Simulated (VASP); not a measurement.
# Sc3Pd (Fm-3m) in VASP: relaxation of cell and atoms with PBE

Aim: the relaxation of cell and atoms of Sc3Pd with PBE.

All numbers are computed with VASP 6.6.1; they aren't measurements. Logs are shortened: lines on timing, memory, paths and dates and some standing lists are left out, and cuts for length are marked.

**1. The cell of the first run**

The structure is cubic, space group Fm-3m (No. 225). Conventional cell: a = 7.109 Å, b = 7.109 Å, c = 7.109 Å, α = 90.00°, β = 90.00°, γ = 90.00°. Sc (site symmetry -43m) has 10 Sc at 3.08 to 3.55 Å and 4 Pd at 3.08 Å within 4.1 Å. Within 4.1 Å of Sc (site symmetry m-3m) lie 8 Sc at 3.08 Å and 6 Pd at 3.55 Å. Pd (site symmetry m-3m) has 14 Sc at 3.08 to 3.55 Å within 4.1 Å.

**2. Relaxation of cell and atoms, PBE**

Contents of INCAR:

```
ALGO = Normal
EDIFF = 1E-7
EDIFFG = -0.01
ENCUT = 500
GGA = PE
GGA_COMPAT = F
IBRION = 2
ISIF = 3
ISMEAR = -4
LASPH = T
LCHARG = F
LREAL = F
LWAVE = F
NELM = 120
NELMIN = 4
NSW = 60
PREC = Accurate
SIGMA = 0.1
```

Contents of KPOINTS:

```
k-points
0
Gamma
  6 6 6
```

Contents of POSCAR:

```
Sc3Pd
1.0
    0.0000000000      3.5543100000      3.5543100000
    3.5543100000      0.0000000000      3.5543100000
    3.5543100000      3.5543100000      0.0000000000
Sc Pd
3 1
Direct
    0.2500000000      0.2500000000      0.2500000000
    0.7500000000      0.7500000000      0.7500000000
    0.5000000000      0.5000000000      0.5000000000
    0.0000000000      0.0000000000      0.0000000000
```

Potentials or basis: VASP PAW PBE potentials, release 64 (Sc_sv, Pd).

The run is started by

```
cat potpaw_PBE.64/Sc_sv/POTCAR potpaw_PBE.64/Pd/POTCAR > POTCAR
mpirun -np 1 vasp_std > vasp.out
```

OUTCAR:

```text
EDIFF = 1E-7
   EDIFFG = -0.01
   ENCUT = 500
   GGA = PE
   IBRION = 2
   ISIF = 3
   ISMEAR = -4
   LASPH = T
   LREAL = F
   NELM = 120
   NELMIN = 4
   NSW = 60
   PREC = Accurate

 ion  position               nearest neighbor table
   1  0.250  0.250  0.250-   4 3.08   4 3.08   4 3.08   3 3.08   4 3.08   3 3.08   3 3.08   3 3.08

   2  0.750  0.750  0.750-   3 3.08   3 3.08   3 3.08   3 3.08   4 3.08   4 3.08   4 3.08   4 3.08

   3  0.500  0.500  0.500-   1 3.08   1 3.08   1 3.08   1 3.08   2 3.08   2 3.08   2 3.08   2 3.08

   4  0.000  0.000  0.000-   2 3.08   2 3.08   2 3.08   1 3.08   2 3.08   1 3.08   1 3.08   1 3.08

  LATTYP: Found a face centered cubic cell.
 ALAT       =     7.1086200000

  Lattice vectors:

 A1 = (   0.0000000000,   3.5543100000,   3.5543100000)
 A2 = (   3.5543100000,   0.0000000000,   3.5543100000)
 A3 = (   3.5543100000,   3.5543100000,   0.0000000000)

Analysis of symmetry for initial positions (statically):
=====================================================================
 Subroutine PRICEL returns:
 Original cell was already a primitive cell.

 Routine SETGRP: Setting up the symmetry group for a
 face centered cubic supercell.

 Subroutine GETGRP returns: Found 48 space group operations
 (whereof 48 operations were pure point group operations)
 out of a pool of 48 trial point group operations.

The static configuration has the point symmetry O_h .

Analysis of symmetry for dynamics (positions and initial velocities):
=====================================================================
 Subroutine PRICEL returns:
 Original cell was already a primitive cell.

 Routine SETGRP: Setting up the symmetry group for a
 face centered cubic supercell.

 Subroutine GETGRP returns: Found 48 space group operations
 (whereof 48 operations were pure point group operations)
 out of a pool of 48 trial point group operations.

The dynamic configuration has the point symmetry O_h .

 Subroutine INISYM returns: Found 48 space group operations
 (whereof 48 operations are pure point group operations),
 and found     1 'primitive' translations

----------------------------------------------------------------------------------------

                                     Primitive cell

  volume of cell :      89.8040

  direct lattice vectors                    reciprocal lattice vectors
     0.000000000  3.554310000  3.554310000    -0.140674280  0.140674280  0.140674280
[... 73 lines left out ...]
 SYSTEM =  unknown system
   PREC   = accura    normal or accurate (medium, high low for compatibility)
   ISTART =      0    job   : 0-new  1-cont  2-samecut
   ICHARG =      2    charge: 1-file 2-atom 10-const
   ISPIN  =      1    spin polarized calculation?
   LNONCOLLINEAR =      F non collinear calculations
   LSORBIT =      F    spin-orbit coupling
   LASPH  =      T    aspherical Exc in radial PAW
   ENCUT  =  500.0 eV  36.75 Ry    6.06 a.u.   9.16  9.16  9.16*2*pi/ulx,y,z
   NELM   =    120;   NELMIN=  4; NELMDL= -5     # of ELM steps
   EDIFF  = 0.1E-06   stopping-criterion for ELM
   LREAL  =      F    real-space projection
   EDIFFG = -.1E-01   stopping-criterion for IOM
   NSW    =     60    number of steps for IOM
   IBRION =      2    ionic relax: 0-MD 1-quasi-New 2-CG
   NFREE  =      1    steps in history (QN), initial steepest desc. (CG)
   ISIF   =      3    stress and relaxation
   ISYM   =      2    0-nonsym 1-usesym 2-fastsym
   POTIM  = 0.5000    time-step for ionic-motion
   TEBEG  =    0.0;   TEEND  =   0.0 temperature during run
   PSTRESS=    0.0 pullay stress
   NELECT =      43.0000    total number of electrons
   NUPDOWN=      -1.0000    fix difference up-down
   EMIN   =  10.00;   EMAX   =-10.00  energy-range for DOS
   EFERMI =   0.00;   METHOD = LEGACY
   ISMEAR =    -4;   SIGMA  =   0.10  broadening in eV -4-tet -1-fermi 0-gaus
   EFERMI_NEDOS =   21; number of points for ismear=-14 and -15
   IALGO  =     38    algorithm
   IMIX   =      4    mixing-type and parameters
     AMIX     =   0.40;   BMIX     =  1.00
     AMIX_MAG =   1.60;   BMIX_MAG =  1.00
  volume/ion in A,a.u.               =      22.45       151.51
  Fermi-wavevector in a.u.,A,eV,Ry     =   1.280754  2.420274 22.318051  1.640331
  Thomas-Fermi vector in A             =   2.413163
   LORBIT       =      0    0 simple, 1 ext, 2 COOP (PROOUT), +10 PAW based schemes
   GGA     = PE    functional components
   LHFCALC =     F    Hartree Fock is set to
   AEXX    =    0.0000 exact exchange contribution
   IVDW    =     0    specifies the selected vdW correction
   LEPSILON=     F    determine dielectric tensor
   LRPA    =     F    only Hartree local field effects (RPA)
 conjugate gradient relaxation of ions
 non-spin polarized calculation
 Fermi weights with tetrahedron method witout Bloechl corrections
  energy-cutoff  :      500.00
  volume of cell :       89.80
 maximum number of plane-waves:      2301
 NGX is ok and might be reduce to    40

--------------------------------------- Ionic step        1  -------------------------------------------

 number of electron      43.0000005 magnetization

 Free energy of the ion-electron system (eV)
  ---------------------------------------------------
  ext. energy  EPLUGINS =         0.00000000
  ---------------------------------------------------
  free energy    TOTEN  =       -24.73221631 eV

  energy without entropy =      -24.73221631  energy(sigma->0) =      -24.73221631

------------------------ aborting loop because EDIFF is reached ----------------------------------------

  FORCE on cell =-STRESS in cart. coord.  units (eV):
  Direction    XX          YY          ZZ          XY          YZ          ZX
  --------------------------------------------------------------------------------------
  -------------------------------------------------------------------------------------
  Total       -2.9255550     -2.9255550     -2.9255550      0.0000000     -0.0000000      0.0000000
  in kB      -52.1942836    -52.1942836    -52.1942836      0.0000000     -0.0000000      0.0000000
  external PRESSURE =     -52.1942836 kB  Pullay stress =       0.0000000 kB
[... 63 lines left out ...]
--------------------------------------- Ionic step        3  -------------------------------------------

 number of electron      42.9999996 magnetization

 Free energy of the ion-electron system (eV)
  ---------------------------------------------------
  ext. energy  EPLUGINS =         0.00000000
  ---------------------------------------------------
  free energy    TOTEN  =       -24.85736006 eV

  energy without entropy =      -24.85736006  energy(sigma->0) =      -24.85736006

 E-fermi :   5.4601     XC(G=0): -10.7744

 val. band max:        5.6079385642   @ k =   0.3333   0.3333   0.0000
 cond. band min:       5.4333989823   @ k =  -0.3333   0.3333   0.0000
 fundamental gap:     -0.1745395819
 Fermi energy:         5.4600539990

 k-point     1 :       0.0000    0.0000    0.0000
  band No.  band energies     occupation
      1     -44.2151      2.00000
      2     -44.1072      2.00000
      3     -44.0597      2.00000
      4     -22.9374      2.00000
      5     -22.9374      2.00000
      6     -22.9374      2.00000
[... 468 lines left out ...]
  FREE ENERGIE OF THE ION-ELECTRON SYSTEM (eV)
  ---------------------------------------------------
  free  energy   TOTEN  =       -24.8573600568 eV

  energy  without entropy=      -24.8573600568  energy(sigma->0) =      -24.85736006

 reached required accuracy - stopping structural energy minimisation
```

CONTCAR:

```text
Sc3Pd
   1.00000000000000
    -0.0000000000000000    3.4568557355478107    3.4568557355478107
     3.4568557355478107   -0.0000000000000000    3.4568557355478107
     3.4568557355478107    3.4568557355478107   -0.0000000000000000
  Sc              Pd
     3     1
Direct
     0.2500000000000000    0.2500000000000000    0.2500000000000000
     0.7500000000000000    0.7500000000000000    0.7500000000000000
     0.5000000000000000    0.5000000000000000    0.5000000000000000
     0.0000000000000000    0.0000000000000000    0.0000000000000000

  0.00000000E+00  0.00000000E+00  0.00000000E+00
  0.00000000E+00  0.00000000E+00  0.00000000E+00
  0.00000000E+00  0.00000000E+00  0.00000000E+00
  0.00000000E+00  0.00000000E+00  0.00000000E+00
```

Wall time 2 min (1 thread of Intel Xeon (Emerald Rapids), shared host); peak memory 0.27 GiB.

Results:

```
Free energy                           : -24.8574 eV
Relaxed volume                        : 20.65 Å³/atom
Relaxed cell                          : a = 4.889 Å, b = 4.889 Å, c = 4.889 Å, α = 60.00°, β = 60.00°, γ = 60.00°
Space group after relaxing (to 0.1 Å) : Fm-3m (No. 225)
Energy gained by relaxing             : 31.3 meV/atom
Ionic steps                           : 3
Pressure after relaxing               : 0.0 GPa
Band gap on the k mesh                : zero (an odd number of electrons rules out a gap without spin polarisation)
```

The path:
```
step  energy change (eV)  largest force (eV/Å)  pressure (GPa)  volume (Å³)
   1              0.0000                0.0000           -5.22        89.80
   2             -0.1135                0.0000            1.90        80.63
   3             -0.1251                0.0000            0.01        82.62
```

Final structure:
```cif
data_structure
_symmetry_space_group_name_H-M 'P 1'
_symmetry_Int_Tables_number 1
_cell_length_a 4.8887
_cell_length_b 4.8887
_cell_length_c 4.8887
_cell_angle_alpha 60.000
_cell_angle_beta 60.000
_cell_angle_gamma 60.000
_cell_volume 82.62
loop_
_atom_site_label
_atom_site_type_symbol
_atom_site_fract_x
_atom_site_fract_y
_atom_site_fract_z
_atom_site_occupancy
Sc1 Sc 0.25000 0.25000 0.25000 1
Sc2 Sc 0.75000 0.75000 0.75000 1
Sc3 Sc 0.50000 0.50000 0.50000 1
Pd1 Pd 0.00000 0.00000 0.00000 1
```

Caveat: tetrahedron occupations give inexact forces and stress in metals.
